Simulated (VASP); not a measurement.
# Ta2F (F-43m) in VASP: single point with PBE

Aim: the single point of Ta2F with PBE.

Program: VASP 6.6.1. These are calculated values, not measurements. Logs are shortened: lines on timing, memory, paths and dates and some standing lists are left out, and cuts for length are marked.

## Step 1: The cell of the first run

Symmetry: F-43m, No. 216, cubic system. The conventional cell has a = 6.222 Å, b = 6.222 Å, c = 6.222 Å, α = 90.00°, β = 90.00°, γ = 90.00°. Within 3.6 Å of Ta (site symmetry -43m) lie 4 Ta at 2.69 Å and 6 F at 3.11 Å. Within 3.6 Å of Ta (site symmetry -43m) lie 4 Ta at 2.69 Å and 4 F at 2.69 Å. F (site symmetry -43m) has 10 Ta at 2.69 to 3.11 Å within 3.6 Å.

The cell was generated, and may not be a known phase.

## Step 2: Single point, PBE

The input, INCAR:

```
ALGO = Normal ; EDIFF = 1E-6
ENCUT = 600 ; GGA = PE
GGA_COMPAT = False ; ISIF = 2
ISMEAR = 0 ; LASPH = True
LCHARG = True ; LELF = True
LREAL = False ; LVHAR = True
LWAVE = False ; NBANDS = 22
NELM = 120 ; PREC = Accurate
SIGMA = 0.2
```

The input, KPOINTS:

```
k-points
0
Gamma
  6 6 6
```

The input, POSCAR:

```
Ta2F
1.0
    0.0000000000      3.1111511149      3.1111511149
    3.1111511149      0.0000000000      3.1111511149
    3.1111511149      3.1111511149      0.0000000000
Ta F
2 1
Direct
    0.5000000000      0.5000000000      0.5000000000
    0.2500000000      0.2500000000      0.2500000000
    0.0000000000      0.0000000000      0.0000000000
```

Potentials or basis: VASP PAW PBE potentials, release 64 (Ta_pv, F).

Command:

```bash
> cat potpaw_PBE.64/Ta_pv/POTCAR potpaw_PBE.64/F/POTCAR > POTCAR
> mpirun -np 1 vasp_std > vasp.out
```

OUTCAR:

```text
EDIFF = 1E-6
   ENCUT = 600
   GGA = PE
   ISIF = 2
   ISMEAR = 0
   LASPH = True
   LREAL = False
   NELM = 120
   PREC = Accurate

 ion  position               nearest neighbor table
   1  0.500  0.500  0.500-   2 2.69   2 2.69   2 2.69   2 2.69
   2  0.250  0.250  0.250-   3 2.69   3 2.69   3 2.69   1 2.69   3 2.69   1 2.69   1 2.69   1 2.69

   3  0.000  0.000  0.000-   2 2.69   2 2.69   2 2.69   2 2.69

  LATTYP: Found a face centered cubic cell.
 ALAT       =     6.2223022298

  Lattice vectors:

 A1 = (   0.0000000000,   3.1111511149,   3.1111511149)
 A2 = (   3.1111511149,   0.0000000000,   3.1111511149)
 A3 = (   3.1111511149,   3.1111511149,   0.0000000000)

Analysis of symmetry for initial positions (statically):
=====================================================================
 Subroutine PRICEL returns:
 Original cell was already a primitive cell.

 Routine SETGRP: Setting up the symmetry group for a
 face centered cubic supercell.

 Subroutine GETGRP returns: Found 24 space group operations
 (whereof 24 operations were pure point group operations)
 out of a pool of 48 trial point group operations.

The static configuration has the point symmetry T_d .

Analysis of symmetry for dynamics (positions and initial velocities):
=====================================================================
 Subroutine PRICEL returns:
 Original cell was already a primitive cell.

 Routine SETGRP: Setting up the symmetry group for a
 face centered cubic supercell.

 Subroutine GETGRP returns: Found 24 space group operations
 (whereof 24 operations were pure point group operations)
 out of a pool of 48 trial point group operations.

The dynamic configuration has the point symmetry T_d .

 Subroutine INISYM returns: Found 24 space group operations
 (whereof 24 operations are pure point group operations),
 and found     1 'primitive' translations

----------------------------------------------------------------------------------------

                                     Primitive cell

  volume of cell :      60.2273

  direct lattice vectors                    reciprocal lattice vectors
     0.000000000  3.111151115  3.111151115    -0.160712219  0.160712219  0.160712219
     3.111151115  0.000000000  3.111151115     0.160712219 -0.160712219  0.160712219
     3.111151115  3.111151115  0.000000000     0.160712219  0.160712219 -0.160712219

  length of vectors
     4.399832101  4.399832101  4.399832101     0.278361729  0.278361729  0.278361729

  position of ions in fractional coordinates (direct lattice)
     0.500000000  0.500000000  0.500000000
     0.250000000  0.250000000  0.250000000
     0.000000000  0.000000000  0.000000000

  ion indices of the primitive-cell ions
   primitive index   ion index
                 1           1
                 2           2
                 3           3

----------------------------------------------------------------------------------------

 KPOINTS: k-points

Automatic generation of k-mesh.
 Grid dimensions read from file:
 generate k-points for:    6    6    6

 Generating k-lattice:

  Cartesian coordinates                     Fractional coordinates (reciprocal lattice)
    -0.026785370  0.026785370  0.026785370     0.166666667  0.000000000  0.000000000
     0.026785370 -0.026785370  0.026785370     0.000000000  0.166666667  0.000000000
     0.026785370  0.026785370 -0.026785370     0.000000000  0.000000000  0.166666667

  Length of vectors
     0.046393622  0.046393622  0.046393622

  Shift w.r.t. Gamma in fractional coordinates (k-lattice)
     0.000000000  0.000000000  0.000000000

 Subroutine IBZKPT returns following result:
 ===========================================

 Found     16 irreducible k-points:

 Following reciprocal coordinates:
            Coordinates               Weight
  0.000000  0.000000  0.000000      1.000000
  0.166667  0.000000  0.000000      8.000000
  0.333333  0.000000  0.000000      8.000000
  0.500000  0.000000  0.000000      4.000000
  0.166667  0.166667  0.000000      6.000000
  0.333333  0.166667  0.000000     24.000000
[... 8 lines left out ...]
 -0.333333  0.333333  0.166667     24.000000
 -0.333333  0.500000  0.166667     12.000000
   k-points           NKPTS =     16   k-points in BZ     NKDIM =     16   number of bands    NBANDS=     22
   number of dos      NEDOS =    301   number of ions     NIONS =      3
   total plane-waves  NPLWV =  46656
   dimension x,y,z NGX =    36 NGY =   36 NGZ =   36
   dimension x,y,z NGXF=    72 NGYF=   72 NGZF=   72
   ions per type =               2   1
   NGX,Y,Z   is equivalent  to a cutoff of  13.60, 13.60, 13.60 a.u.
   NGXF,Y,Z  is equivalent  to a cutoff of  27.20, 27.20, 27.20 a.u.
 SYSTEM =  unknown system
   PREC   = accura    normal or accurate (medium, high low for compatibility)
   ISTART =      0    job   : 0-new  1-cont  2-samecut
   ICHARG =      2    charge: 1-file 2-atom 10-const
   ISPIN  =      1    spin polarized calculation?
   LNONCOLLINEAR =      F non collinear calculations
   LSORBIT =      F    spin-orbit coupling
   LASPH  =      T    aspherical Exc in radial PAW
   ENCUT  =  600.0 eV  44.10 Ry    6.64 a.u.   8.79  8.79  8.79*2*pi/ulx,y,z
   NELM   =    120;   NELMIN=  2; NELMDL= -5     # of ELM steps
   EDIFF  = 0.1E-05   stopping-criterion for ELM
   LREAL  =      F    real-space projection
   EDIFFG = 0.1E-04   stopping-criterion for IOM
   NSW    =      0    number of steps for IOM
   IBRION =     -1    ionic relax: 0-MD 1-quasi-New 2-CG
   NFREE  =      0    steps in history (QN), initial steepest desc. (CG)
   ISIF   =      2    stress and relaxation
   ISYM   =      2    0-nonsym 1-usesym 2-fastsym
   POTIM  = 0.5000    time-step for ionic-motion
   TEBEG  =    0.0;   TEEND  =   0.0 temperature during run
   PSTRESS=    0.0 pullay stress
   NELECT =      29.0000    total number of electrons
   NUPDOWN=      -1.0000    fix difference up-down
   EMIN   =  10.00;   EMAX   =-10.00  energy-range for DOS
   EFERMI =   0.00;   METHOD = LEGACY
   ISMEAR =     0;   SIGMA  =   0.20  broadening in eV -4-tet -1-fermi 0-gaus
   EFERMI_NEDOS =   21; number of points for ismear=-14 and -15
   IALGO  =     38    algorithm
   IMIX   =      4    mixing-type and parameters
     AMIX     =   0.40;   BMIX     =  1.00
     AMIX_MAG =   1.60;   BMIX_MAG =  1.00
  volume/ion in A,a.u.               =      20.08       135.48
  Fermi-wavevector in a.u.,A,eV,Ry     =   1.283147  2.424796 22.401531  1.646466
  Thomas-Fermi vector in A             =   2.415417
   LORBIT       =      0    0 simple, 1 ext, 2 COOP (PROOUT), +10 PAW based schemes
   GGA     = PE    functional components
   LHFCALC =     F    Hartree Fock is set to
   AEXX    =    0.0000 exact exchange contribution
   IVDW    =     0    specifies the selected vdW correction
   LEPSILON=     F    determine dielectric tensor
   LRPA    =     F    only Hartree local field effects (RPA)
 non-spin polarized calculation
 Gauss-broadening in eV      SIGMA  =   0.20
  energy-cutoff  :      600.00
  volume of cell :       60.23
 maximum number of plane-waves:      2044
   NGX = 17   NGY = 17   NGZ = 17

 number of electron      29.0000004 magnetization

 Free energy of the ion-electron system (eV)
  ---------------------------------------------------
  ext. energy  EPLUGINS =         0.00000000
  ---------------------------------------------------
  free energy    TOTEN  =       -22.03093039 eV

  energy without entropy =      -21.94349455  energy(sigma->0) =      -21.98721247

 E-fermi :   2.8539     XC(G=0): -10.5004

 val. band max:        2.7951584499   @ k =   0.0000   0.0000   0.0000
 cond. band min:       2.8641466857   @ k =   0.1667   0.0000   0.0000
 fundamental gap:      0.0689882358
 Fermi energy:         2.8539207601

 k-point     1 :       0.0000    0.0000    0.0000
  band No.  band energies     occupation
      1     -31.4327      2.00000
      2     -31.4327      2.00000
      3     -31.4327      2.00000
      4     -30.7086      2.00000
      5     -30.7086      2.00000
      6     -30.7086      2.00000
[... 14 lines left out ...]
     21       8.1407      0.00000
     22      12.1426      0.00000

 k-point     2 :       0.1667    0.0000    0.0000
  band No.  band energies     occupation
      1     -31.4513      2.00000
      2     -31.4513      2.00000
      3     -31.4302      2.00000
      4     -30.7155      2.00000
      5     -30.6890      2.00000
      6     -30.6890      2.00000
[... 14 lines left out ...]
     21       8.0477      0.00000
     22      11.6523      0.00000

 k-point     3 :       0.3333    0.0000    0.0000
  band No.  band energies     occupation
      1     -31.4858      2.00000
      2     -31.4858      2.00000
      3     -31.4270      2.00000
      4     -30.7274      2.00000
      5     -30.6524      2.00000
      6     -30.6524      2.00000
[... 14 lines left out ...]
     21       7.6725      0.00000
     22       9.1616      0.00000

 k-point     4 :       0.5000    0.0000    0.0000
  band No.  band energies     occupation
      1     -31.5020      2.00000
      2     -31.5020      2.00000
      3     -31.4262      2.00000
      4     -30.7323      2.00000
      5     -30.6353      2.00000
      6     -30.6353      2.00000
[... 14 lines left out ...]
     21       7.2769      0.00000
     22       8.0122      0.00000

 k-point     5 :       0.1667    0.1667    0.0000
  band No.  band energies     occupation
      1     -31.4726      2.00000
      2     -31.4726      2.00000
      3     -31.3934      2.00000
      4     -30.7551      2.00000
      5     -30.6667      2.00000
      6     -30.6667      2.00000
[... 217 lines left out ...]
 k-point    14 :       0.5000    0.3333    0.1667
  band No.  band energies     occupation
      1     -31.5633      2.00000
      2     -31.5300      2.00000
      3     -31.2966      2.00000
      4     -30.8596      2.00000
      5     -30.6069      2.00000
      6     -30.5772      2.00000
[... 14 lines left out ...]
     21       8.2987      0.00000
     22       8.8995      0.00000

 k-point    15 :      -0.3333    0.3333    0.1667
  band No.  band energies     occupation
      1     -31.5819      2.00000
      2     -31.5463      2.00000
      3     -31.2576      2.00000
      4     -30.8982      2.00000
      5     -30.5904      2.00000
      6     -30.5604      2.00000
[... 14 lines left out ...]
     21       7.7837      0.00000
     22       8.1719      0.00000

 k-point    16 :      -0.3333    0.5000    0.1667
  band No.  band energies     occupation
      1     -31.5772      2.00000
      2     -31.5742      2.00000
      3     -31.2074      2.00000
      4     -30.9526      2.00000
      5     -30.5620      2.00000
      6     -30.5620      2.00000
[... 14 lines left out ...]
     21       7.9166      0.00000
     22       7.9613      0.00000

------------------------ aborting loop because EDIFF is reached ----------------------------------------

  FORCE on cell =-STRESS in cart. coord.  units (eV):
  Direction    XX          YY          ZZ          XY          YZ          ZX
  --------------------------------------------------------------------------------------
  -------------------------------------------------------------------------------------
  Total        0.2470535      0.2470535      0.2470535      0.0000000      0.0000000      0.0000000
  in kB        6.5721628      6.5721628      6.5721628      0.0000000      0.0000000      0.0000000
  external PRESSURE =       6.5721628 kB  Pullay stress =       0.0000000 kB

 VOLUME and BASIS-vectors are now :
 -----------------------------------------------------------------------------
  energy-cutoff  :      600.00
  volume of cell :       60.23
      direct lattice vectors                 reciprocal lattice vectors
     0.000000000  3.111151115  3.111151115    -0.160712219  0.160712219  0.160712219
     3.111151115  0.000000000  3.111151115     0.160712219 -0.160712219  0.160712219
     3.111151115  3.111151115  0.000000000     0.160712219  0.160712219 -0.160712219

 POSITION                                       TOTAL-FORCE (eV/Angst)
 -----------------------------------------------------------------------------------
      3.11115      3.11115      3.11115         0.000000      0.000000      0.000000
      1.55558      1.55558      1.55558        -0.000000     -0.000000     -0.000000
      0.00000      0.00000      0.00000        -0.000000     -0.000000     -0.000000
 -----------------------------------------------------------------------------------
    total drift:                               -0.000000     -0.000000      0.000000

  FREE ENERGIE OF THE ION-ELECTRON SYSTEM (eV)
  ---------------------------------------------------
  free  energy   TOTEN  =       -22.0309303919 eV

  energy  without entropy=      -21.9434945511  energy(sigma->0) =      -21.98721247
```

Run time: 20 s. Hardware: 1 thread of Intel Xeon 8481C, shared host; peak memory 0.21 GiB.

What came out:

```
Free energy            : -22.0309 eV
Pressure               : 0.7 GPa
Band gap on the k mesh : zero (an odd number of electrons rules out a gap without spin polarisation)
```

Levels at points of the mesh, in eV from the Fermi level:
```csv
k point,band 10,band 11,band 12,band 13,band 14,band 15,band 16,band 17,band 18,band 19
"(0.00, 0.00, 0.00)",-5.25,-4.70,-1.06,-1.06,-0.06,-0.06,-0.06,2.38,2.38,2.38
"(0.50, 0.00, 0.00)",-5.37,-1.49,-0.61,-0.59,-0.59,0.22,0.22,0.41,2.91,2.91
"(0.50, 0.50, 0.00)",-5.15,-1.92,-1.61,-0.39,-0.27,-0.27,0.46,1.50,1.63,4.48
```

Caveat: spin-orbit coupling is left out, which moves the levels of the heavy elements.

The gap in the log of VASP goes by the Fermi energy; the results here count the filled bands.